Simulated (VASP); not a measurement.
# GaP2 in VASP: further runs

Runs on GaP2. Level: PBE. Tasks: single point.

Everything below comes from runs of VASP 6.6.1. Logs are shortened: lines on timing, memory, paths and dates and some standing lists are left out, and cuts for length are marked.

### Step 1. The cell of the first run

The structure is tetragonal, space group P4/mmm (No. 123). The conventional cell has a = 2.505 Å, b = 2.505 Å, c = 8.031 Å, α = 90.00°, β = 90.00°, γ = 90.00°. Ga (site symmetry 4/mmm) has 4 Ga at 2.51 Å and 2 P at 2.76 Å within 3.3 Å. P (site symmetry 4mm) has 5 P at 2.51 Å and 1 Ga at 2.76 Å within 3.3 Å.

The cell was generated, and may not be a known phase.

### Step 2. Single point, PBE

File INCAR:

```
PREC = Accurate ; ENCUT = 500
EDIFF = 1E-6 ; ISMEAR = 0
SIGMA = 0.2 ; LREAL = False
LASPH = True ; NELM = 120
ALGO = Normal ; ISIF = 2
LWAVE = False ; LCHARG = False
GGA = PE ; NBANDS = 18
GGA_COMPAT = False
```

File KPOINTS:

```
Automatic mesh
0
Gamma
  6 6 3
```

File POSCAR:

```
GaP2
1.0
    2.5051925866      0.0000000000      0.0000000000
    0.0000000000      2.5051925866      0.0000000000
    0.0000000000      0.0000000000      8.0308262481
Ga P
1 2
Direct
    0.0000000000      0.0000000000      0.0000000000
    0.0000000000      0.0000000000      0.6561066669
    0.0000000000      0.0000000000      0.3438933331
```

Potentials or basis: VASP PAW PBE potentials, release 64 (Ga_d, P).

Launch:

```bash
cat potpaw_PBE.64/Ga_d/POTCAR potpaw_PBE.64/P/POTCAR > POTCAR
mpirun -np 1 vasp_std > vasp.out
```

OUTCAR:

```text
PREC = Accurate
   ENCUT = 500
   EDIFF = 1E-6
   ISMEAR = 0
   LREAL = False
   LASPH = True
   NELM = 120
   ISIF = 2
   GGA = PE

 ion  position               nearest neighbor table
   1  0.000  0.000  0.000-   2 2.76   3 2.76
   2  0.000  0.000  0.656-   3 2.51   1 2.76
   3  0.000  0.000  0.344-   2 2.51   1 2.76

  LATTYP: Found a simple tetragonal cell.
 ALAT       =     2.5051925866
 C/A-ratio  =     3.2056722070

  Lattice vectors:

 A1 = (   2.5051925866,   0.0000000000,   0.0000000000)
 A2 = (   0.0000000000,   2.5051925866,   0.0000000000)
 A3 = (   0.0000000000,   0.0000000000,   8.0308262481)

Analysis of symmetry for initial positions (statically):
=====================================================================
 Subroutine PRICEL returns:
 Original cell was already a primitive cell.

 Routine SETGRP: Setting up the symmetry group for a
 simple tetragonal supercell.

 Subroutine GETGRP returns: Found 16 space group operations
 (whereof 16 operations were pure point group operations)
 out of a pool of 16 trial point group operations.

The static configuration has the point symmetry D_4h.

Analysis of symmetry for dynamics (positions and initial velocities):
=====================================================================
 Subroutine PRICEL returns:
 Original cell was already a primitive cell.

 Routine SETGRP: Setting up the symmetry group for a
 simple tetragonal supercell.

 Subroutine GETGRP returns: Found 16 space group operations
 (whereof 16 operations were pure point group operations)
 out of a pool of 16 trial point group operations.

The dynamic configuration has the point symmetry D_4h.

 Subroutine INISYM returns: Found 16 space group operations
 (whereof 16 operations are pure point group operations),
 and found     1 'primitive' translations

----------------------------------------------------------------------------------------

                                     Primitive cell

  volume of cell :      50.4014

  direct lattice vectors                    reciprocal lattice vectors
     2.505192587  0.000000000  0.000000000     0.399170908  0.000000000  0.000000000
     0.000000000  2.505192587  0.000000000     0.000000000  0.399170908  0.000000000
     0.000000000  0.000000000  8.030826248     0.000000000  0.000000000  0.124520189

  length of vectors
     2.505192587  2.505192587  8.030826248     0.399170908  0.399170908  0.124520189

  position of ions in fractional coordinates (direct lattice)
     0.000000000  0.000000000  0.000000000
     0.000000000  0.000000000  0.656106667
     0.000000000  0.000000000  0.343893333

  ion indices of the primitive-cell ions
   primitive index   ion index
                 1           1
                 2           2
                 3           3

----------------------------------------------------------------------------------------

 KPOINTS: Automatic mesh

Automatic generation of k-mesh.
 Grid dimensions read from file:
 generate k-points for:    6    6    3

 Generating k-lattice:

  Cartesian coordinates                     Fractional coordinates (reciprocal lattice)
     0.066528485  0.000000000  0.000000000     0.166666667  0.000000000  0.000000000
     0.000000000  0.066528485  0.000000000     0.000000000  0.166666667  0.000000000
     0.000000000  0.000000000  0.041506730     0.000000000  0.000000000  0.333333333

  Length of vectors
     0.066528485  0.066528485  0.041506730

  Shift w.r.t. Gamma in fractional coordinates (k-lattice)
     0.000000000  0.000000000  0.000000000

 Subroutine IBZKPT returns following result:
 ===========================================

 Found     20 irreducible k-points:

 Following reciprocal coordinates:
            Coordinates               Weight
  0.000000  0.000000  0.000000      1.000000
  0.166667  0.000000  0.000000      4.000000
  0.333333  0.000000  0.000000      4.000000
  0.500000  0.000000  0.000000      2.000000
  0.166667  0.166667  0.000000      4.000000
  0.333333  0.166667  0.000000      8.000000
[... 12 lines left out ...]
  0.500000  0.333333  0.333333      8.000000
  0.500000  0.500000  0.333333      2.000000
   k-points           NKPTS =     20   k-points in BZ     NKDIM =     20   number of bands    NBANDS=     18
   number of dos      NEDOS =    301   number of ions     NIONS =      3
   total plane-waves  NPLWV =  19440
   dimension x,y,z NGX =    18 NGY =   18 NGZ =   60
   dimension x,y,z NGXF=    36 NGYF=   36 NGZF=  120
   ions per type =               1   2
   NGX,Y,Z   is equivalent  to a cutoff of  11.94, 11.94, 12.42 a.u.
   NGXF,Y,Z  is equivalent  to a cutoff of  23.89, 23.89, 24.84 a.u.
 SYSTEM =  unknown system
   PREC   = accura    normal or accurate (medium, high low for compatibility)
   ISTART =      0    job   : 0-new  1-cont  2-samecut
   ICHARG =      2    charge: 1-file 2-atom 10-const
   ISPIN  =      1    spin polarized calculation?
   LNONCOLLINEAR =      F non collinear calculations
   LSORBIT =      F    spin-orbit coupling
   LASPH  =      T    aspherical Exc in radial PAW
   ENCUT  =  500.0 eV  36.75 Ry    6.06 a.u.   4.57  4.57 14.64*2*pi/ulx,y,z
   NELM   =    120;   NELMIN=  2; NELMDL= -5     # of ELM steps
   EDIFF  = 0.1E-05   stopping-criterion for ELM
   LREAL  =      F    real-space projection
   EDIFFG = 0.1E-04   stopping-criterion for IOM
   NSW    =      0    number of steps for IOM
   IBRION =     -1    ionic relax: 0-MD 1-quasi-New 2-CG
   NFREE  =      0    steps in history (QN), initial steepest desc. (CG)
   ISIF   =      2    stress and relaxation
   ISYM   =      2    0-nonsym 1-usesym 2-fastsym
   POTIM  = 0.5000    time-step for ionic-motion
   TEBEG  =    0.0;   TEEND  =   0.0 temperature during run
   PSTRESS=    0.0 pullay stress
   NELECT =      23.0000    total number of electrons
   NUPDOWN=      -1.0000    fix difference up-down
   EMIN   =  10.00;   EMAX   =-10.00  energy-range for DOS
   EFERMI =   0.00;   METHOD = LEGACY
   ISMEAR =     0;   SIGMA  =   0.20  broadening in eV -4-tet -1-fermi 0-gaus
   EFERMI_NEDOS =   21; number of points for ismear=-14 and -15
   IALGO  =     38    algorithm
   IMIX   =      4    mixing-type and parameters
     AMIX     =   0.40;   BMIX     =  1.00
     AMIX_MAG =   1.60;   BMIX_MAG =  1.00
  volume/ion in A,a.u.               =      16.80       113.38
  Fermi-wavevector in a.u.,A,eV,Ry     =   1.260385  2.381783 21.613818  1.588571
  Thomas-Fermi vector in A             =   2.393897
   LORBIT       =      0    0 simple, 1 ext, 2 COOP (PROOUT), +10 PAW based schemes
   GGA     = PE    functional components
   LHFCALC =     F    Hartree Fock is set to
   AEXX    =    0.0000 exact exchange contribution
   IVDW    =     0    specifies the selected vdW correction
   LEPSILON=     F    determine dielectric tensor
   LRPA    =     F    only Hartree local field effects (RPA)
 non-spin polarized calculation
 Gauss-broadening in eV      SIGMA  =   0.20
  energy-cutoff  :      500.00
  volume of cell :       50.40
 maximum number of plane-waves:      1303
   NGX =  9   NGY =  9   NGZ = 29

 number of electron      22.9999995 magnetization

 Free energy of the ion-electron system (eV)
  ---------------------------------------------------
  ext. energy  EPLUGINS =         0.00000000
  ---------------------------------------------------
  free energy    TOTEN  =       -13.21747640 eV

  energy without entropy =      -13.20014524  energy(sigma->0) =      -13.20881082

 E-fermi :   7.4542     XC(G=0): -10.9277

 val. band max:        7.1212842329   @ k =   0.1667   0.1667   0.3333
 cond. band min:       7.5055530419   @ k =   0.5000   0.3333   0.0000
 fundamental gap:      0.3842688090
 Fermi energy:         7.4541637068

 k-point     1 :       0.0000    0.0000    0.0000
  band No.  band energies     occupation
      1      -8.1354      2.00000
      2      -7.9597      2.00000
      3      -7.6936      2.00000
      4      -7.3782      2.00000
      5      -7.3782      2.00000
      6      -7.2648      2.00000
[... 10 lines left out ...]
     17      14.9840      0.00000
     18      15.8753      0.00000

 k-point     2 :       0.1667    0.0000    0.0000
  band No.  band energies     occupation
      1      -8.0483      2.00000
      2      -7.7926      2.00000
      3      -7.4749      2.00000
      4      -7.3709      2.00000
      5      -7.3262      2.00000
      6      -7.1565      2.00000
[... 10 lines left out ...]
     17      15.4584      0.00000
     18      18.0820      0.00000

 k-point     3 :       0.3333    0.0000    0.0000
  band No.  band energies     occupation
      1      -7.9590      2.00000
      2      -7.6518      2.00000
      3      -7.4968      2.00000
      4      -7.4469      2.00000
      5      -7.3562      2.00000
      6      -5.4697      2.00000
[... 10 lines left out ...]
     17      15.2661      0.00000
     18      15.4653      0.00000

 k-point     4 :       0.5000    0.0000    0.0000
  band No.  band energies     occupation
      1      -7.9291      2.00000
      2      -7.7350      2.00000
      3      -7.5063      2.00000
      4      -7.3504      2.00000
      5      -7.3488      2.00000
      6      -3.7468      2.00000
[... 10 lines left out ...]
     17      15.4359      0.00000
     18      16.0970      0.00000

 k-point     5 :       0.1667    0.1667    0.0000
  band No.  band energies     occupation
      1      -7.9035      2.00000
      2      -7.7299      2.00000
      3      -7.4781      2.00000
      4      -7.4483      2.00000
      5      -7.4029      2.00000
      6      -6.5744      2.00000
[... 10 lines left out ...]
     17      15.4348      0.00000
     18      17.0784      0.00000

 k-point     6 :       0.3333    0.1667    0.0000
  band No.  band energies     occupation
      1      -7.7729      2.00000
      2      -7.6362      2.00000
      3      -7.5561      2.00000
      4      -7.4716      2.00000
      5      -7.4400      2.00000
      6      -4.8818      2.00000
[... 10 lines left out ...]
     17      14.4177      0.00000
     18      16.1465      0.00000

 k-point     7 :       0.5000    0.1667    0.0000
  band No.  band energies     occupation
      1      -7.7428      2.00000
      2      -7.7168      2.00000
      3      -7.6243      2.00000
      4      -7.4301      2.00000
      5      -7.3234      2.00000
      6      -3.1531      2.00000
[... 10 lines left out ...]
     17      13.0324      0.00000
     18      16.0071      0.00000

 k-point     8 :       0.3333    0.3333    0.0000
  band No.  band energies     occupation
      1      -7.7537      2.00000
      2      -7.6153      2.00000
      3      -7.5905      2.00000
      4      -7.4715      2.00000
      5      -7.3656      2.00000
      6      -3.1872      2.00000
[... 10 lines left out ...]
     17      14.0066      0.00000
     18      15.3960      0.00000
[... 145 lines left out ...]
     17      16.0083      0.00000
     18      17.9455      0.00000

 k-point    16 :       0.3333    0.1667    0.3333
  band No.  band energies     occupation
      1      -7.7727      2.00000
      2      -7.6366      2.00000
      3      -7.5561      2.00000
      4      -7.4697      2.00000
      5      -7.4402      2.00000
      6      -4.8591      2.00000
[... 10 lines left out ...]
     17      13.1936      0.00000
     18      17.2578      0.00000

 k-point    17 :       0.5000    0.1667    0.3333
  band No.  band energies     occupation
      1      -7.7426      2.00000
      2      -7.7169      2.00000
      3      -7.6243      2.00000
      4      -7.4302      2.00000
      5      -7.3226      2.00000
      6      -3.1468      2.00000
[... 10 lines left out ...]
     17      14.2088      0.00000
     18      15.1252      0.00000

 k-point    18 :       0.3333    0.3333    0.3333
  band No.  band energies     occupation
      1      -7.7537      2.00000
      2      -7.6154      2.00000
      3      -7.5905      2.00000
      4      -7.4709      2.00000
      5      -7.3656      2.00000
      6      -3.1661      2.00000
[... 10 lines left out ...]
     17      13.5085      0.00000
     18      14.2101      0.00000

 k-point    19 :       0.5000    0.3333    0.3333
  band No.  band energies     occupation
      1      -7.8450      2.00000
      2      -7.6806      2.00000
      3      -7.5869      2.00000
      4      -7.4436      2.00000
      5      -7.1955      2.00000
      6      -1.4110      2.00000
[... 10 lines left out ...]
     17      12.0581      0.00000
     18      13.1370      0.00000

 k-point    20 :       0.5000    0.5000    0.3333
  band No.  band energies     occupation
      1      -7.9487      2.00000
      2      -7.6626      2.00000
      3      -7.6626      2.00000
      4      -7.3780      2.00000
      5      -7.0480      2.00000
      6       0.5674      2.00000
[... 10 lines left out ...]
     17      10.7681      0.00000
     18      13.5732      0.00000

------------------------ aborting loop because EDIFF is reached ----------------------------------------

  FORCE on cell =-STRESS in cart. coord.  units (eV):
  Direction    XX          YY          ZZ          XY          YZ          ZX
  --------------------------------------------------------------------------------------
  -------------------------------------------------------------------------------------
  Total        0.0322988      0.0322988     -0.1566987      0.0000000      0.0000000     -0.0000000
  in kB        1.0267243      1.0267243     -4.9811958      0.0000000      0.0000000     -0.0000000
  external PRESSURE =      -0.9759157 kB  Pullay stress =       0.0000000 kB

 VOLUME and BASIS-vectors are now :
 -----------------------------------------------------------------------------
  energy-cutoff  :      500.00
  volume of cell :       50.40
      direct lattice vectors                 reciprocal lattice vectors
     2.505192587  0.000000000  0.000000000     0.399170908  0.000000000  0.000000000
     0.000000000  2.505192587  0.000000000     0.000000000  0.399170908  0.000000000
     0.000000000  0.000000000  8.030826248     0.000000000  0.000000000  0.124520189

 POSITION                                       TOTAL-FORCE (eV/Angst)
 -----------------------------------------------------------------------------------
      0.00000      0.00000      0.00000         0.000000      0.000000      0.000000
      0.00000      0.00000      5.26908        -0.000000      0.000000     -0.050337
      0.00000      0.00000      2.76175         0.000000     -0.000000      0.050337
 -----------------------------------------------------------------------------------
    total drift:                                0.000000      0.000000      0.000000

  FREE ENERGIE OF THE ION-ELECTRON SYSTEM (eV)
  ---------------------------------------------------
  free  energy   TOTEN  =       -13.2174764029 eV

  energy  without entropy=      -13.2001452435  energy(sigma->0) =      -13.20881082
```

Run time: 15 s. Hardware: 1 thread of Intel Xeon 8481C, shared host; peak memory 0.15 GiB.

Results:

- Free energy: -13.2175 eV
- Pressure: -0.1 GPa
- Largest force: 0.050 eV/Å
- Band gap on the k mesh: zero (an odd number of electrons rules out a gap without spin polarisation)

Forces in eV/Å, atoms in the order of the input:
```
Ga   0.000  0.000  0.000
P    0.000  0.000 -0.050
P    0.000  0.000  0.050
```

Stress tensor (GPa, compression positive):
```
 0.10  0.00  0.00
 0.00  0.10  0.00
 0.00  0.00 -0.50
```

Caveat: the k points lie up to 0.42 Å⁻¹ apart, too coarse for converged energies and pressures of a metal; an odd number of electrons without spin polarisation forces a metal; a magnetic or distorted state may lie lower.

### Step 3. Single point, PBE

This run uses another cell than the first one, of 20.44 Å³/atom.

File INCAR:

```
  ALGO = Normal
  EDIFF = 1E-6
  ENCUT = 500
  GGA = PE
  GGA_COMPAT = F
  ISIF = 2
  ISMEAR = 0
  LASPH = T
  LCHARG = F
  LREAL = F
  LWAVE = F
  NBANDS = 18
  NELM = 120
  PREC = Accurate
  SIGMA = 0.2
```

File KPOINTS:

```
k-points
0
Gamma
  10 4 4
```

File POSCAR:

```
GaP2
1.0
    2.4241891883      0.0000000000      0.0000000000
    0.0000000000      5.0146470612      0.0000000000
    0.0000000000      0.0000000000      5.0442899824
Ga P
1 2
Direct
    0.5000000000      0.0000000000      0.0000000000
    0.5000000000      0.0000000000      0.5000000000
    0.5000000000      0.5000000000      0.0000000000
```

Potentials or basis: VASP PAW PBE potentials, release 64 (Ga_d, P).

Launch:

```bash
cat potpaw_PBE.64/Ga_d/POTCAR potpaw_PBE.64/P/POTCAR > POTCAR
mpirun -np 1 vasp_std > vasp.out
```

It took 77 s on 1 thread of Intel Xeon 8481C, shared host; peak memory 0.2 GiB.

The run converged. Its results:

```
Free energy            : -12.0811 eV
Pressure               : 0.1 GPa
Band gap on the k mesh : zero (an odd number of electrons rules out a gap without spin polarisation)
```

Stress tensor (GPa, compression positive):
```
 0.46  0.00  0.00
 0.00  0.24  0.00
 0.00  0.00 -0.48
```

Levels at points of the mesh, in eV from the Fermi level:
| k point | band 8 | band 9 | band 10 | band 11 | band 12 | band 13 | band 14 | band 15 |
| --- | --- | --- | --- | --- | --- | --- | --- | --- |
| (0.00, 0.00, 0.00) | -5.30 | -5.29 | -5.14 | -1.14 | -1.12 | 4.25 | 4.54 | 8.28 |
| (0.50, 0.00, 0.00) | -5.84 | -4.39 | -1.37 | -1.35 | 0.32 | 1.62 | 2.35 | 2.36 |
| (0.00, 0.50, 0.00) | -7.19 | -4.91 | -2.42 | -2.23 | 0.93 | 2.56 | 7.36 | 7.78 |
| (0.50, 0.50, 0.00) | -5.32 | -4.88 | -1.71 | -1.03 | -0.81 | 1.52 | 1.54 | 4.83 |
| (0.00, 0.00, 0.50) | -7.11 | -4.94 | -2.43 | -2.21 | 0.83 | 2.52 | 7.31 | 7.88 |
| (0.50, 0.00, 0.50) | -5.34 | -4.87 | -1.62 | -1.07 | -0.76 | 1.53 | 1.54 | 4.82 |
| (0.00, 0.50, 0.50) | -9.48 | -3.98 | -1.01 | 0.04 | 1.83 | 1.91 | 2.58 | 7.27 |
| (0.50, 0.50, 0.50) | -4.84 | -4.83 | -4.06 | -2.17 | 0.08 | 2.25 | 3.32 | 4.52 |

Caveat: an odd number of electrons without spin polarisation forces a metal; a magnetic or distorted state may lie lower.

### Step 4. Single point, PBE

This run uses another cell than the first one, of 17.29 Å³/atom.

File INCAR:

```
SYSTEM = GaP2
ALGO = Normal
EDIFF = 1E-6
ENCUT = 500
GGA = PE
GGA_COMPAT = .False.
ISIF = 2
ISMEAR = 0
LASPH = .True.
LCHARG = .True.
LELF = .True.
LREAL = .False.
LVHAR = .True.
LWAVE = .False.
NBANDS = 18
NELM = 120
PREC = Accurate
SIGMA = 0.2
```

File KPOINTS:

```
k-points
0
Gamma
  7 7 3
  0 0 0
```

File POSCAR:

```
GaP2
1.0
    2.5523270882      0.0000000000      0.0000000000
    0.0000000000      2.5523270882      0.0000000000
    0.0000000000      0.0000000000      7.9612241977
Ga P
1 2
Direct
    0.0000000000      0.0000000000      0.0000000000
    0.5000000000      0.5000000000      0.3547595166
    0.5000000000      0.5000000000      0.6452404834
```

Launch:

```bash
cat potpaw_PBE.64/Ga_d/POTCAR potpaw_PBE.64/P/POTCAR > POTCAR
mpirun -np 1 vasp_std > vasp.out
```

Run time: 11 s. Hardware: 1 thread of Intel Xeon 8481C, shared host; peak memory 0.17 GiB.

The run converged. Its results:

```yaml
Free_energy: -13.0538 eV
Pressure: -0.1 GPa
Largest_force: 0.060 eV/Å
Band_gap_on_the_k_mesh: zero (an odd number of electrons rules out a gap without spin polarisation)
```

Forces on the atoms (eV/Å):
```
Ga   0.000  0.000  0.000
P    0.000  0.000  0.060
P    0.000  0.000 -0.060
```

Stress tensor (GPa, compression positive):
```
-0.06  0.00  0.00
 0.00 -0.06  0.00
 0.00  0.00 -0.32
```

Levels at points of the mesh, in eV from the Fermi level:
| k point | band 10 | band 11 | band 12 | band 13 | band 14 | band 15 |
| --- | --- | --- | --- | --- | --- | --- |
| (0.00, 0.00, 0.00) | -2.76 | 4.48 | 4.48 | 4.93 | 6.39 | 6.39 |

Caveat: an odd number of electrons without spin polarisation forces a metal; a magnetic or distorted state may lie lower.

### Step 5. Overview

```tsv
cell	k mesh	gap on the mesh (eV)	pressure (GPa)	largest force (eV/Å)
a = 2.505, b = 2.505, c = 8.031 Å, 3 atoms, atomic positions A	6 × 6 × 3	none	-0.1	0.05
a = 2.424, b = 5.015, c = 5.044 Å, 3 atoms, atomic positions B	10 × 4 × 4	none	0.1	-
a = 2.552, b = 2.552, c = 7.961 Å, 3 atoms, atomic positions C	7 × 7 × 3	none	-0.1	0.06
```

Alike in all rows: task single point; level PBE; potentials or basis VASP PAW PBE potentials, release 64 (Ga_d, P); no spin polarisation; cutoff (eV) 500; smearing gaussian 0.2 eV.

Caveats: some runs use coarse meshes; an odd number of electrons without spin polarisation forces a metal; a magnetic or distorted state may lie lower.

Absolute energies hang on the potentials; compare differences alone.

The gap in the log of VASP goes by the Fermi energy; the results here count the filled bands.